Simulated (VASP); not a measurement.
Input of a VASP 6.6.1 run:

INCAR

```
PREC = Accurate ; ENCUT = 600
EDIFF = 1E-6 ; ISMEAR = 0
SIGMA = 0.02 ; LREAL = False
LASPH = True ; NELM = 80
ALGO = Normal ; ISIF = 3
LWAVE = False ; LCHARG = False
GGA = PE ; IBRION = 2
NSW = 100 ; EDIFFG = -0.005
```

The input KPOINTS:

```
Automatic mesh
0
Gamma
  6 6 6
```

File POSCAR:

```
Al2O3
1.0
    2.4025136100      1.3870918800      4.3720844200
   -2.4025136100      1.3870918800      4.3720844200
    0.0000000000     -2.7741837600      4.3720844200
Al O
4 6
Direct
    0.6479040000      0.6479040000      0.6479040000
    0.8520960000      0.8520960000      0.8520960000
    0.1479040000      0.1479040000      0.1479040000
    0.3520960000      0.3520960000      0.3520960000
    0.4438545000      0.0561455000      0.7500000000
    0.9438545000      0.2500000000      0.5561455000
    0.0561455000      0.7500000000      0.4438545000
    0.7500000000      0.4438545000      0.0561455000
    0.2500000000      0.5561455000      0.9438545000
    0.5561455000      0.9438545000      0.2500000000
```

Potentials or basis: VASP PAW PBE potentials, release 64 (Al, O).

Launch:

```console
$ cat potpaw_PBE.64/Al/POTCAR potpaw_PBE.64/O/POTCAR > POTCAR
$ mpirun -np 1 vasp_std > vasp.out
```

**Question.** Predict the space group after relaxing (to 0.1 Å).

**Answer.** R-3c (No. 167).

**Question.** What does it give for the band gap on the k mesh?

**Answer.** 5.87 eV.

**Question.** Estimate the relaxed volume.

**Answer.** 8.74 Å³/atom.

Final structure:
```
Al O
1.0
     2.40283    1.38727    4.37143
    -2.40283    1.38727    4.37143
     0.00000   -2.77455    4.37143
Al O
4 6
Direct
  0.64786 0.64786 0.64786
  0.85214 0.85214 0.85214
  0.14786 0.14786 0.14786
  0.35214 0.35214 0.35214
  0.44380 0.05620 0.75000
  0.94380 0.25000 0.55620
  0.05620 0.75000 0.44380
  0.75000 0.44380 0.05620
  0.25000 0.55620 0.94380
  0.55620 0.94380 0.25000
```

Time and hardware: a run of the PBE cell relaxation behind this (10 atoms in its input) took 63 s on one MPI rank of Intel Xeon 6975P-C (Granite Rapids). The host was shared, so the time is rough.
